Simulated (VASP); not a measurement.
# WS2 in VASP: a series of runs

WS2 is run at these levels: PBEsol; tasks: single point.

Program: VASP 6.6.1. These are calculated values, not measurements. Logs are shortened: lines on timing, memory, paths and dates and some standing lists are left out, and cuts for length are marked.

### Step 1. The cell of the first run

The cell holds a slab with vacuum, 3 atoms: a = 3.500 Å, b = 3.238 Å, c = 16.953 Å, α = 90.00°, β = 90.00°, γ = 122.71°.

### Step 2. Single point, PBEsol (strain +0.1125 x Voigt [1, 0, 0, 0, 0, 0])

File INCAR:

```
SYSTEM = WS2
  PREC = Accurate
  ENCUT = 500
  EDIFF = 1E-6
  ISMEAR = 0
  SIGMA = 0.05
  LREAL = .FALSE.
  LASPH = .TRUE.
  NELM = 120
  ALGO = Normal
  ISIF = 2
  LWAVE = .FALSE.
  LCHARG = .FALSE.
  GGA = PS
  NBANDS = 20
  GGA_COMPAT = .FALSE.
```

File KPOINTS:

```
regular mesh
0
G
  12 12 2
  0 0 0
```

File POSCAR:

```
WS2
1.0
    3.4996760334      0.0000000000      0.0000000000
   -1.7498380167      2.7243221123      0.0000000000
    0.0000000000      0.0000000000     16.9534209708
W S
1 2
Direct
    0.3333333333      0.6666666667      0.0000000000
    0.6666666667      0.3333333333      0.9075761480
    0.6666666667      0.3333333333      0.0924238520
```

Potentials or basis: VASP PAW PBE potentials, release 64 (W_sv, S).

On the command line:

```console
cat potpaw_PBE.64/W_sv/POTCAR potpaw_PBE.64/S/POTCAR > POTCAR
mpirun -np 1 vasp_std > vasp.out
```

OUTCAR:

```text
SYSTEM = WS2
   PREC = Accurate
   ENCUT = 500
   EDIFF = 1E-6
   ISMEAR = 0
   LREAL = .FALSE.
   LASPH = .TRUE.
   NELM = 120
   ISIF = 2
   GGA = PS

 ion  position               nearest neighbor table
   1  0.333  0.667  0.000-   2 2.40   3 2.40   2 2.52   3 2.52   2 2.52   3 2.52
   2  0.667  0.333  0.908-   1 2.40   1 2.52   1 2.52
   3  0.667  0.333  0.092-   1 2.40   1 2.52   1 2.52

  Warning from LATTYP: Monoclinic adjustment (A1->A3, A2->A1, A3->A2)!
  LATTYP: Found a base centered orthorhombic cell.
 ALAT       =     3.4996760334
 B/A-ratio  =     1.5568996023
 C/A-ratio  =     4.8442829591

  Lattice vectors:

 A1 = (   1.7498380167,  -2.7243221123,   0.0000000000)
 A2 = (   1.7498380167,   2.7243221123,   0.0000000000)
 A3 = (   0.0000000000,   0.0000000000,  16.9534209708)

Analysis of symmetry for initial positions (statically):
=====================================================================
 Subroutine PRICEL returns:
 Original cell was already a primitive cell.

 Routine SETGRP: Setting up the symmetry group for a
 base centered orthorhombic supercell.

 Subroutine GETGRP returns: Found  4 space group operations
 (whereof  4 operations were pure point group operations)
 out of a pool of  8 trial point group operations.

The static configuration has the point symmetry C_2v.

Analysis of symmetry for dynamics (positions and initial velocities):
=====================================================================
 Subroutine PRICEL returns:
 Original cell was already a primitive cell.

 Routine SETGRP: Setting up the symmetry group for a
 base centered orthorhombic supercell.

 Subroutine GETGRP returns: Found  4 space group operations
 (whereof  4 operations were pure point group operations)
 out of a pool of  8 trial point group operations.

The dynamic configuration has the point symmetry C_2v.

 Subroutine INISYM returns: Found  4 space group operations
 (whereof  4 operations are pure point group operations),
 and found     1 'primitive' translations

----------------------------------------------------------------------------------------

                                     Primitive cell

  volume of cell :     161.6381

[... 73 lines left out ...]
   number of dos      NEDOS =    301   number of ions     NIONS =      3
   total plane-waves  NPLWV =  84672
   dimension x,y,z NGX =    28 NGY =   24 NGZ =  126
   dimension x,y,z NGXF=    56 NGYF=   48 NGZF=  252
   ions per type =               1   2
   NGX,Y,Z   is equivalent  to a cutoff of  13.30, 12.32, 12.36 a.u.
   NGXF,Y,Z  is equivalent  to a cutoff of  26.60, 24.65, 24.71 a.u.
 SYSTEM =  WS2
   PREC   = accura    normal or accurate (medium, high low for compatibility)
   ISTART =      0    job   : 0-new  1-cont  2-samecut
   ICHARG =      2    charge: 1-file 2-atom 10-const
   ISPIN  =      1    spin polarized calculation?
   LNONCOLLINEAR =      F non collinear calculations
   LSORBIT =      F    spin-orbit coupling
   LASPH  =      T    aspherical Exc in radial PAW
   ENCUT  =  500.0 eV  36.75 Ry    6.06 a.u.   6.38  5.90 30.91*2*pi/ulx,y,z
   NELM   =    120;   NELMIN=  2; NELMDL= -5     # of ELM steps
   EDIFF  = 0.1E-05   stopping-criterion for ELM
   LREAL  =      F    real-space projection
[... 7 lines left out ...]
   TEBEG  =    0.0;   TEEND  =   0.0 temperature during run
   PSTRESS=    0.0 pullay stress
   NELECT =      26.0000    total number of electrons
   NUPDOWN=      -1.0000    fix difference up-down
   EMIN   =  10.00;   EMAX   =-10.00  energy-range for DOS
   EFERMI =   0.00;   METHOD = LEGACY
   ISMEAR =     0;   SIGMA  =   0.05  broadening in eV -4-tet -1-fermi 0-gaus
   EFERMI_NEDOS =   21; number of points for ismear=-14 and -15
   IALGO  =     38    algorithm
   IMIX   =      4    mixing-type and parameters
     AMIX     =   0.40;   BMIX     =  1.00
     AMIX_MAG =   1.60;   BMIX_MAG =  1.00
  volume/ion in A,a.u.               =      53.88       363.60
  Fermi-wavevector in a.u.,A,eV,Ry     =   0.890331  1.682481 10.785188  0.792689
  Thomas-Fermi vector in A             =   2.012007
   LORBIT       =      0    0 simple, 1 ext, 2 COOP (PROOUT), +10 PAW based schemes
   GGA     = PS    functional components
   LHFCALC =     F    Hartree Fock is set to
   AEXX    =    0.0000 exact exchange contribution
   IVDW    =     0    specifies the selected vdW correction
   LEPSILON=     F    determine dielectric tensor
   LRPA    =     F    only Hartree local field effects (RPA)
 non-spin polarized calculation
 Gauss-broadening in eV      SIGMA  =   0.05
  energy-cutoff  :      500.00
  volume of cell :      161.64
 maximum number of plane-waves:      4148
 NGX is ok and might be reduce to    28

 number of electron      25.9999999 magnetization

 Free energy of the ion-electron system (eV)
  ---------------------------------------------------
  ext. energy  EPLUGINS =         0.00000000
  ---------------------------------------------------
  free energy    TOTEN  =       -24.78109693 eV

  energy without entropy =      -24.78109693  energy(sigma->0) =      -24.78109693

 E-fermi :  -1.1022     XC(G=0):  -4.3960

 val. band max:       -1.4562214596   @ k =   0.0000   0.0000   0.5000
 cond. band min:      -0.2645352036   @ k =   0.3333   0.3333   0.0000
 fundamental gap:      1.1916862560
 Fermi energy:        -1.1022482714

 k-point     1 :       0.0000    0.0000    0.0000
  band No.  band energies     occupation
      1     -75.8150      2.00000
      2     -39.9703      2.00000
      3     -39.9617      2.00000
      4     -39.8395      2.00000
      5     -15.8725      2.00000
      6     -14.3745      2.00000
[... 541 lines left out ...]
     19       6.7397      0.00000
     20       7.1212      0.00000

 [... further k-points ...]
[... 5 lines left out ...]
  --------------------------------------------------------------------------------------
  -------------------------------------------------------------------------------------
  Total       -8.1155109     -2.9507671     -3.2863783      0.0000000      0.0000000      0.0000000
  in kB      -80.4419899    -29.2483833    -32.5750054      0.0000000      0.0000000      0.0000000
  external PRESSURE =     -47.4217929 kB  Pullay stress =       0.0000000 kB

 VOLUME and BASIS-vectors are now :
 -----------------------------------------------------------------------------
  energy-cutoff  :      500.00
  volume of cell :      161.64
      direct lattice vectors                 reciprocal lattice vectors
     3.499676033  0.000000000  0.000000000     0.285740734  0.183531895  0.000000000
    -1.749838017  2.724322112  0.000000000     0.000000000  0.367063790  0.000000000
     0.000000000  0.000000000 16.953420971     0.000000000  0.000000000  0.058985145

 POSITION                                       TOTAL-FORCE (eV/Angst)
 -----------------------------------------------------------------------------------
     -0.00000      1.81621      0.00000         0.000000     -0.513256      0.000000
      1.74984      0.90811     15.38652        -0.000000      0.256628      1.039099
      1.74984      0.90811      1.56690        -0.000000      0.256628     -1.039099
 -----------------------------------------------------------------------------------
    total drift:                                0.000003     -0.000039      0.000000

  FREE ENERGIE OF THE ION-ELECTRON SYSTEM (eV)
  ---------------------------------------------------
  free  energy   TOTEN  =       -24.7810969294 eV

  energy  without entropy=      -24.7810969294  energy(sigma->0) =      -24.78109693
```

Run time: 10 min. Hardware: 1 thread of Oxide Virtual Turin-like, shared host; peak memory 0.39 GiB.

Results:

| Item | Value |
| --- | --- |
| Free energy | -24.7811 eV |
| Largest force | 1.070 eV/Å |
| Band gap on the k mesh | 1.19 eV (least direct gap 1.41 eV) |

Forces in eV/Å, atoms in the order of the input:
```
W    0.000 -0.513  0.000
S    0.000  0.257  1.039
S    0.000  0.257 -1.039
```

Caveat: the cell differs from its parent crystal (strain +0.1125 x Voigt [1, 0, 0, 0, 0, 0]); there is no dipole correction, which matters where the two faces differ; the PAW data sets were made with another functional, which shifts forces and pressure a little; spin-orbit coupling is left out, which moves the levels of the heavy elements.

### Step 3. Single point, PBEsol (strain +0.1500 x Voigt [1, 0, 0, 0, 0, 0])

File INCAR:

```
  ALGO = Normal
  EDIFF = 1E-6
  ENCUT = 500
  GGA = PS
  GGA_COMPAT = F
  ISIF = 2
  ISMEAR = 0
  LASPH = T
  LCHARG = F
  LREAL = F
  LWAVE = F
  NBANDS = 20
  NELM = 120
  PREC = Accurate
  SIGMA = 0.05
```

File KPOINTS:

```
k-points
0
Gamma
  12 12 2
```

File POSCAR:

```
WS2
1.0
    3.6176426413      0.0000000000      0.0000000000
   -1.8088213206      2.7243221123      0.0000000000
    0.0000000000      0.0000000000     16.9534209708
W S
1 2
Direct
    0.3333333333      0.6666666667      0.0000000000
    0.6666666667      0.3333333333      0.9075761480
    0.6666666667      0.3333333333      0.0924238520
```

Potentials or basis: VASP PAW PBE potentials, release 64 (W_sv, S).

On the command line:

```console
cat potpaw_PBE.64/W_sv/POTCAR potpaw_PBE.64/S/POTCAR > POTCAR
mpirun -np 1 vasp_std > vasp.out
```

Run time: 6.8 min. Hardware: 1 thread of Oxide Virtual Turin-like, shared host; peak memory 0.41 GiB.

It converged, with:

- Free energy: -24.4835 eV
- Largest force: 1.318 eV/Å
- Band gap on the k mesh: 0.98 eV (least direct gap 1.31 eV)

Forces on the atoms (eV/Å):
```
W    0.000 -0.561  0.000
S    0.000  0.280  1.288
S    0.000  0.280 -1.288
```

Levels at points of the mesh, in eV from the valence-band top:
```
           k point  band 10  band 11  band 12  band 13  band 14  band 15  band 16  band 17
(0.00, 0.00, 0.00)    -2.26    -2.08    -1.57     0.00     1.69     1.96     2.67     2.83
(0.50, 0.00, 0.00)    -3.18    -1.96    -1.55    -1.05     1.49     2.59     3.14     4.18
(0.00, 0.50, 0.00)    -4.14    -2.50    -1.83    -0.76     2.12     2.48     3.28     3.67
(0.00, 0.00, 0.50)    -2.26    -2.08    -1.57     0.00     1.69     1.96     2.67     2.83
(0.50, 0.00, 0.50)    -3.18    -1.96    -1.55    -1.05     1.49     2.59     3.14     4.18
(0.00, 0.50, 0.50)    -4.14    -2.50    -1.83    -0.76     2.12     2.48     3.28     3.67
```

Caveat: the cell differs from its parent crystal (strain +0.1500 x Voigt [1, 0, 0, 0, 0, 0]); there is no dipole correction, which matters where the two faces differ; the PAW data sets were made with another functional, which shifts forces and pressure a little; spin-orbit coupling is left out, which moves the levels of the heavy elements.
